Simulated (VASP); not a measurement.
The system is B2RhN3.

```
CELL_PARAMETERS angstrom
2.66252 0.00000 0.00000
0.00000 2.66252 0.00000
0.00000 0.00000 8.54394
ATOMIC_POSITIONS crystal
B 0.00000 0.50000 0.57837
B 0.50000 0.00000 0.42163
Rh 0.00000 0.00000 0.00000
N 0.50000 0.50000 0.00000
N 0.00000 0.50000 0.40200
N 0.50000 0.00000 0.59800
```

- Program: VASP 6.6.1
- Task: relaxation of cell and atoms
- Functional: r2SCAN
- Dispersion: rVV10
- Potentials or basis: VASP PAW PBE potentials, release 64 (B, Rh_pv, N)
- Cutoff: 600 eV
- k mesh: 8 × 8 × 4
- Occupations: fermi-dirac, width 0.03 eV
- Spin: no spin polarisation

At the start: pressure 1.8 GPa; volume 10.09 Å³/atom.

Q: How do energy, volume and symmetry change on relaxing?

A: Over 19 steps the energy falls by 6.3 meV/atom and the volume is 9.55 Å³/atom (-5.4 %); space group P-4m2 (No. 115, to 0.1 Å) before and after.

Step by step:
| step | energy change (eV) | largest force (eV/Å) | pressure (GPa) | volume (Å³) |
| --- | --- | --- | --- | --- |
| 1 | 0.0000 | 0.0602 | 1.80 | 60.57 |
| 2 | -0.0025 | 0.1149 | -3.38 | 61.56 |
| 3 | -0.0105 | 0.0656 | -0.97 | 61.09 |
| 4 | -0.0140 | 0.1860 | -0.30 | 60.71 |
| 5 | -0.0149 | 0.2639 | 0.20 | 60.48 |
| 6 | -0.0166 | 0.2329 | 0.04 | 60.37 |
| 7 | -0.0209 | 0.2187 | -0.01 | 60.05 |
| 8 | -0.0270 | 0.1923 | -0.26 | 59.41 |
| 9 | -0.0282 | 0.3963 | -0.56 | 58.12 |
| 10 | -0.0296 | 0.2361 | -0.41 | 58.70 |
| 11 | -0.0332 | 0.1731 | -0.22 | 58.26 |
| 12 | -0.0364 | 0.1473 | 0.24 | 57.47 |
| 13 | -0.0365 | 0.1439 | 0.26 | 57.32 |
| 14 | -0.0363 | 0.1404 | 0.34 | 57.14 |
| 15 | -0.0364 | 0.1430 | 0.38 | 57.22 |
| 16 | -0.0365 | 0.1441 | 0.36 | 57.28 |
| 17 | -0.0373 | 0.0876 | -0.23 | 57.35 |
| 18 | -0.0373 | 0.0909 | -0.27 | 57.35 |
| 19 | -0.0376 | 0.0097 | 0.07 | 57.30 |

Final structure:
```xyz
6
Lattice="2.6788 0.0000 0.0000 0.0000 2.6788 0.0000 0.0000 0.0000 7.9846" Properties=species:S:1:pos:R:3 pbc="T T T"
B     0.0000    1.3394    4.6572
B     1.3394    0.0000    3.3275
Rh    0.0000    0.0000    0.0000
N     1.3394    1.3394    0.0000
N     0.0000    1.3394    3.1575
N     1.3394    0.0000    4.8271
```

Caveat: the PAW data sets were made with another functional, which shifts forces and pressure a little.

Cost: the VASP run behind this (6 atoms in its input) took 44 min of wall time on one MPI rank of AMD EPYC 9R45 (Zen 5). Launch command: `mpirun -np 1 vasp_std > vasp.out`. The host was shared with other jobs, which can slow a run.
